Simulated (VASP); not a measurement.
# Ta5N4 in VASP: a series of runs

Ta5N4 is run at these levels: PBEsol; tasks: single point.

Program: VASP 6.6.1. These are calculated values, not measurements. Logs are shortened: lines on timing, memory, paths and dates and some standing lists are left out, and cuts for length are marked.

## Step 1: The cell of the first run

The cell holds a slab with vacuum, 9 atoms: a = 2.938 Å, b = 2.938 Å, c = 31.532 Å, α = 90.00°, β = 90.00°, γ = 120.00°.

## Step 2: Single point, PBEsol

Contents of INCAR:

```
SYSTEM = Ta5N4
PREC = Accurate ; ENCUT = 520
EDIFF = 1E-6 ; ISMEAR = 0
SIGMA = 0.05 ; LREAL = .False.
LASPH = .True. ; NELM = 120
ALGO = Normal ; ISIF = 2
LWAVE = .False. ; LCHARG = .False.
LDIPOL = .True. ; IDIPOL = 3
DIPOL = 0.5 0.5 0.499 ; GGA = PS
NBANDS = 48 ; GGA_COMPAT = .False.
NELMDL = -8
```

Contents of KPOINTS:

```
Automatic mesh
0
Gamma
  12 12 1
  0 0 0
```

Contents of POSCAR:

```
Ta5N4
1.0
    2.9379988605      0.0000000000      0.0000000000
   -1.4689994303      2.5443816495      0.0000000000
    0.0000000000      0.0000000000     31.5320002938
Ta N
5 4
Direct
    0.3333333333      0.6666666667      0.3171381424
    0.3333333333      0.6666666667      0.4085690712
    0.3333333333      0.6666666667      0.4996772714
    0.3333333333      0.6666666667      0.5907211627
    0.3333333333      0.6666666667      0.6813098955
    0.0000000000      0.0000000000      0.3628536068
    0.0000000000      0.0000000000      0.4542845356
    0.0000000000      0.0000000000      0.5451200907
    0.0000000000      0.0000000000      0.6352189026
```

Potentials or basis: VASP PAW PBE potentials, release 64 (Ta_pv, N).

On the command line:

```bash
cat potpaw_PBE.64/Ta_pv/POTCAR potpaw_PBE.64/N/POTCAR > POTCAR
mpirun -np 1 vasp_std > vasp.out
```

OUTCAR:

```text
SYSTEM = Ta5N4
   PREC = Accurate
   ENCUT = 520
   EDIFF = 1E-6
   ISMEAR = 0
   LREAL = .False.
   LASPH = .True.
   NELM = 120
   ISIF = 2
   GGA = PS
   NELMDL = -8

 ion  position               nearest neighbor table
   1  0.333  0.667  0.317-   6 2.23   6 2.23   6 2.23   2 2.88
   2  0.333  0.667  0.409-   6 2.23   7 2.23   6 2.23   7 2.23   6 2.23   7 2.23   3 2.87   1 2.88

   3  0.333  0.667  0.500-   7 2.22   7 2.22   7 2.22   8 2.22   8 2.22   8 2.22   4 2.87   2 2.87

   4  0.333  0.667  0.591-   9 2.20   9 2.20   9 2.20   8 2.22   8 2.22   8 2.22   5 2.86   3 2.87

   5  0.333  0.667  0.681-   9 2.23   9 2.23   9 2.23   4 2.86
   6  0.000  0.000  0.363-   2 2.23   1 2.23   2 2.23   1 2.23   2 2.23   1 2.23
   7  0.000  0.000  0.454-   3 2.22   3 2.22   3 2.22   2 2.23   2 2.23   2 2.23
   8  0.000  0.000  0.545-   3 2.22   3 2.22   3 2.22   4 2.22   4 2.22   4 2.22
   9  0.000  0.000  0.635-   4 2.20   4 2.20   4 2.20   5 2.23   5 2.23   5 2.23

  LATTYP: Found a hexagonal cell.
 ALAT       =     2.9379988605
 C/A-ratio  =    10.7324753313

  Lattice vectors:

 A1 = (   2.9379988605,   0.0000000000,   0.0000000000)
 A2 = (  -1.4689994303,   2.5443816495,   0.0000000000)
 A3 = (   0.0000000000,   0.0000000000,  31.5320002938)

Analysis of symmetry for initial positions (statically):
=====================================================================
 Subroutine PRICEL returns:
 Original cell was already a primitive cell.

 Routine SETGRP: Setting up the symmetry group for a
 hexagonal supercell.

 Subroutine GETGRP returns: Found  6 space group operations
 (whereof  6 operations were pure point group operations)
 out of a pool of 24 trial point group operations.

The static configuration has the point symmetry C_3v.

Analysis of symmetry for dynamics (positions and initial velocities):
=====================================================================
 Subroutine PRICEL returns:
 Original cell was already a primitive cell.

 Routine SETGRP: Setting up the symmetry group for a
 hexagonal supercell.

 Subroutine GETGRP returns: Found  6 space group operations
 (whereof  6 operations were pure point group operations)
 out of a pool of 24 trial point group operations.

The dynamic configuration has the point symmetry C_3v.

 Subroutine INISYM returns: Found  6 space group operations
 (whereof  6 operations are pure point group operations),
 and found     1 'primitive' translations

----------------------------------------------------------------------------------------

                                     Primitive cell

  volume of cell :     235.7140

  direct lattice vectors                    reciprocal lattice vectors
     2.937998861  0.000000000  0.000000000     0.340367729  0.196511400  0.000000000
    -1.468999430  2.544381650  0.000000000     0.000000000  0.393022800  0.000000000
     0.000000000  0.000000000 31.532000294     0.000000000  0.000000000  0.031713814

  length of vectors
     2.937998861  2.937998861 31.532000294     0.393022800  0.393022800  0.031713814

  position of ions in fractional coordinates (direct lattice)
     0.333333333  0.666666667  0.317138142
     0.333333333  0.666666667  0.408569071
     0.333333333  0.666666667  0.499677271
     0.333333333  0.666666667  0.590721163
     0.333333333  0.666666667  0.681309896
     0.000000000  0.000000000  0.362853607
     0.000000000  0.000000000  0.454284536
     0.000000000  0.000000000  0.545120091
     0.000000000  0.000000000  0.635218903

  ion indices of the primitive-cell ions
   primitive index   ion index
                 1           1
                 2           2
                 3           3
                 4           4
                 5           5
                 6           6
                 7           7
                 8           8
                 9           9

----------------------------------------------------------------------------------------

 KPOINTS: Automatic mesh

Automatic generation of k-mesh.
 Grid dimensions read from file:
 generate k-points for:   12   12    1

 Generating k-lattice:

  Cartesian coordinates                     Fractional coordinates (reciprocal lattice)
     0.028363977  0.016375950  0.000000000     0.083333333  0.000000000  0.000000000
     0.000000000  0.032751900  0.000000000     0.000000000  0.083333333  0.000000000
     0.000000000  0.000000000  0.031713814     0.000000000  0.000000000  1.000000000

  Length of vectors
     0.032751900  0.032751900  0.031713814

  Shift w.r.t. Gamma in fractional coordinates (k-lattice)
     0.000000000  0.000000000  0.000000000

 Subroutine IBZKPT returns following result:
 ===========================================

 Found     19 irreducible k-points:

 Following reciprocal coordinates:
            Coordinates               Weight
  0.000000  0.000000  0.000000      1.000000
  0.083333 -0.000000  0.000000      6.000000
  0.166667 -0.000000  0.000000      6.000000
  0.250000  0.000000  0.000000      6.000000
  0.333333  0.000000  0.000000      6.000000
  0.416667  0.000000  0.000000      6.000000
[... 11 lines left out ...]
  0.333333  0.250000  0.000000     12.000000
  0.333333  0.333333  0.000000      2.000000
   k-points           NKPTS =     19   k-points in BZ     NKDIM =     19   number of bands    NBANDS=     48
   number of dos      NEDOS =    301   number of ions     NIONS =      9
   total plane-waves  NPLWV = 138240
   dimension x,y,z NGX =    24 NGY =   24 NGZ =  240
   dimension x,y,z NGXF=    48 NGYF=   48 NGZF=  480
   ions per type =               5   4
   NGX,Y,Z   is equivalent  to a cutoff of  13.58, 13.58, 12.65 a.u.
   NGXF,Y,Z  is equivalent  to a cutoff of  27.16, 27.16, 25.31 a.u.
 SYSTEM =  Ta5N4
   PREC   = accura    normal or accurate (medium, high low for compatibility)
   ISTART =      0    job   : 0-new  1-cont  2-samecut
   ICHARG =      2    charge: 1-file 2-atom 10-const
   ISPIN  =      1    spin polarized calculation?
   LNONCOLLINEAR =      F non collinear calculations
   LSORBIT =      F    spin-orbit coupling
   LASPH  =      T    aspherical Exc in radial PAW
   ENCUT  =  520.0 eV  38.22 Ry    6.18 a.u.   5.46  5.46 58.63*2*pi/ulx,y,z
   NELM   =    120;   NELMIN=  2; NELMDL= -8     # of ELM steps
   EDIFF  = 0.1E-05   stopping-criterion for ELM
   LREAL  =      F    real-space projection
   EDIFFG = 0.1E-04   stopping-criterion for IOM
   NSW    =      0    number of steps for IOM
   IBRION =     -1    ionic relax: 0-MD 1-quasi-New 2-CG
   NFREE  =      0    steps in history (QN), initial steepest desc. (CG)
   ISIF   =      2    stress and relaxation
   ISYM   =      2    0-nonsym 1-usesym 2-fastsym
   POTIM  = 0.5000    time-step for ionic-motion
   TEBEG  =    0.0;   TEEND  =   0.0 temperature during run
   PSTRESS=    0.0 pullay stress
   NELECT =      75.0000    total number of electrons
   NUPDOWN=      -1.0000    fix difference up-down
   EMIN   =  10.00;   EMAX   =-10.00  energy-range for DOS
   EFERMI =   0.00;   METHOD = LEGACY
   ISMEAR =     0;   SIGMA  =   0.05  broadening in eV -4-tet -1-fermi 0-gaus
   EFERMI_NEDOS =   21; number of points for ismear=-14 and -15
   IALGO  =     38    algorithm
   IMIX   =      4    mixing-type and parameters
     AMIX     =   0.40;   BMIX     =  1.00
     AMIX_MAG =   1.60;   BMIX_MAG =  1.00
  volume/ion in A,a.u.               =      26.19       176.74
  Fermi-wavevector in a.u.,A,eV,Ry     =   1.117635  2.112025 16.995156  1.249109
  Thomas-Fermi vector in A             =   2.254260
   LORBIT       =      0    0 simple, 1 ext, 2 COOP (PROOUT), +10 PAW based schemes
   GGA     = PS    functional components
   LHFCALC =     F    Hartree Fock is set to
   AEXX    =    0.0000 exact exchange contribution
   IVDW    =     0    specifies the selected vdW correction
   LEPSILON=     F    determine dielectric tensor
   LRPA    =     F    only Hartree local field effects (RPA)
 non-spin polarized calculation
 Gauss-broadening in eV      SIGMA  =   0.05
  energy-cutoff  :      520.00
  volume of cell :      235.71
 maximum number of plane-waves:      6453
 NGX is ok and might be reduce to    24

 dipolmoment           0.000000      0.000000      0.292314 electrons x Angstroem

 number of electron      75.0000009 magnetization

 dipolmoment           0.000000      0.000000     -0.001679 electrons x Angstroem

 Free energy of the ion-electron system (eV)
  ---------------------------------------------------
  ext. energy  EPLUGINS =         0.00000000
  ---------------------------------------------------
  free energy    TOTEN  =      -104.56553685 eV

  energy without entropy =     -104.55919493  energy(sigma->0) =     -104.56236589

 E-fermi :   0.4968     XC(G=0):  -6.6148

 val. band max:        0.4870057192   @ k =   0.3333   0.1667   0.0000
 cond. band min:       0.5638004819   @ k =   0.0833  -0.0000   0.0000
 fundamental gap:      0.0767947626
 Fermi energy:         0.4967556924

 k-point     1 :       0.0000    0.0000    0.0000
  band No.  band energies     occupation
      1     -35.0018      2.00000
      2     -34.7462      2.00000
      3     -34.4263      2.00000
      4     -34.1319      2.00000
      5     -34.0692      2.00000
      6     -33.8902      2.00000
[... 40 lines left out ...]
     47       3.2639      0.00000
     48       3.2768      0.00000

 k-point     2 :       0.0833   -0.0000    0.0000
  band No.  band energies     occupation
      1     -34.9851      2.00000
      2     -34.7316      2.00000
      3     -34.4146      2.00000
      4     -34.1229      2.00000
      5     -34.0601      2.00000
      6     -33.9639      2.00000
[... 40 lines left out ...]
     47       3.2428      0.00000
     48       3.2815      0.00000

 k-point     3 :       0.1667   -0.0000    0.0000
  band No.  band energies     occupation
      1     -34.9391      2.00000
      2     -34.6915      2.00000
      3     -34.3834      2.00000
      4     -34.1683      2.00000
      5     -34.1274      2.00000
      6     -34.0907      2.00000
[... 40 lines left out ...]
     47       3.2546      0.00000
     48       3.9072      0.00000

 k-point     4 :       0.2500    0.0000    0.0000
  band No.  band energies     occupation
      1     -34.8755      2.00000
      2     -34.6366      2.00000
      3     -34.4275      2.00000
      4     -34.3995      2.00000
      5     -34.3255      2.00000
      6     -34.3188      2.00000
[... 703 lines left out ...]
     47       4.7747      0.00000
     48       5.0823      0.00000

 k-point    18 :       0.3333    0.2500    0.0000
  band No.  band energies     occupation
      1     -34.7447      2.00000
      2     -34.7212      2.00000
      3     -34.6956      2.00000
      4     -34.6259      2.00000
      5     -34.4975      2.00000
      6     -34.4330      2.00000
[... 40 lines left out ...]
     47       4.9498      0.00000
     48       4.9908      0.00000

 k-point    19 :       0.3333    0.3333    0.0000
  band No.  band energies     occupation
      1     -34.7122      2.00000
      2     -34.6618      2.00000
      3     -34.6124      2.00000
      4     -34.5602      2.00000
      5     -34.5417      2.00000
      6     -34.5209      2.00000
[... 40 lines left out ...]
     47       4.5781      0.00000
     48       5.2218      0.00000

------------------------ aborting loop because EDIFF is reached ----------------------------------------

 vacuum level on the upper side and lower side of the slab       (xc-potential included)        -0.027         0.007

  FORCE on cell =-STRESS in cart. coord.  units (eV):
  Direction    XX          YY          ZZ          XY          YZ          ZX
  --------------------------------------------------------------------------------------
  -------------------------------------------------------------------------------------
  Total       -6.1408997     -6.1408997     -0.6388710      0.0000000      0.0000000      0.0000000
  in kB      -41.7404560    -41.7404560     -4.3424851      0.0000000      0.0000000      0.0000000
  external PRESSURE =     -29.2744657 kB  Pullay stress =       0.0000000 kB

 VOLUME and BASIS-vectors are now :
 -----------------------------------------------------------------------------
  energy-cutoff  :      520.00
  volume of cell :      235.71
      direct lattice vectors                 reciprocal lattice vectors
     2.937998861  0.000000000  0.000000000     0.340367729  0.196511400  0.000000000
    -1.468999430  2.544381650  0.000000000     0.000000000  0.393022800  0.000000000
     0.000000000  0.000000000 31.532000294     0.000000000  0.000000000  0.031713814

 POSITION                                       TOTAL-FORCE (eV/Angst)
 -----------------------------------------------------------------------------------
     -0.00000      1.69625     10.00000         0.000000      0.000000      0.109689
     -0.00000      1.69625     12.88300         0.000000      0.000000     -0.458009
     -0.00000      1.69625     15.75582         0.000000      0.000000      0.001335
     -0.00000      1.69625     18.62662        -0.000000      0.000000     -0.005809
     -0.00000      1.69625     21.48306         0.000000     -0.000000      0.034260
      0.00000      0.00000     11.44150        -0.000000      0.000000      0.379551
      0.00000      0.00000     14.32450         0.000000      0.000000     -0.084974
      0.00000      0.00000     17.18873         0.000000      0.000000     -0.000541
      0.00000      0.00000     20.02972        -0.000000      0.000000      0.024498
 -----------------------------------------------------------------------------------
    total drift:                                0.000000     -0.000000     -0.000451

  FREE ENERGIE OF THE ION-ELECTRON SYSTEM (eV)
  ---------------------------------------------------
  free  energy   TOTEN  =      -104.5655368538 eV

  energy  without entropy=     -104.5591949289  energy(sigma->0) =     -104.56236589

 vacuum level on the upper side and lower side of the slab         5.690         5.729
```

It took 13 min on 1 thread of Oxide Virtual Turin-like, shared host; peak memory 0.43 GiB.

What came out:

- Free energy: -104.5655 eV
- Largest force: 0.458 eV/Å
- Band gap on the k mesh: zero (an odd number of electrons rules out a gap without spin polarisation)

Forces on the atoms (eV/Å):
```
Ta   0.000  0.000  0.110
Ta   0.000  0.000 -0.458
Ta   0.000  0.000  0.001
Ta   0.000  0.000 -0.006
Ta   0.000  0.000  0.034
N    0.000  0.000  0.380
N    0.000  0.000 -0.085
N    0.000  0.000 -0.001
N    0.000  0.000  0.024
```

Caveat: the PAW data sets were made with another functional, which shifts forces and pressure a little; spin-orbit coupling is left out, which moves the levels of the heavy elements; an odd number of electrons without spin polarisation forces a metal; a magnetic or distorted state may lie lower.

(Continued in part 2 of 2.)

The gap in the log of VASP goes by the Fermi energy; the results here count the filled bands.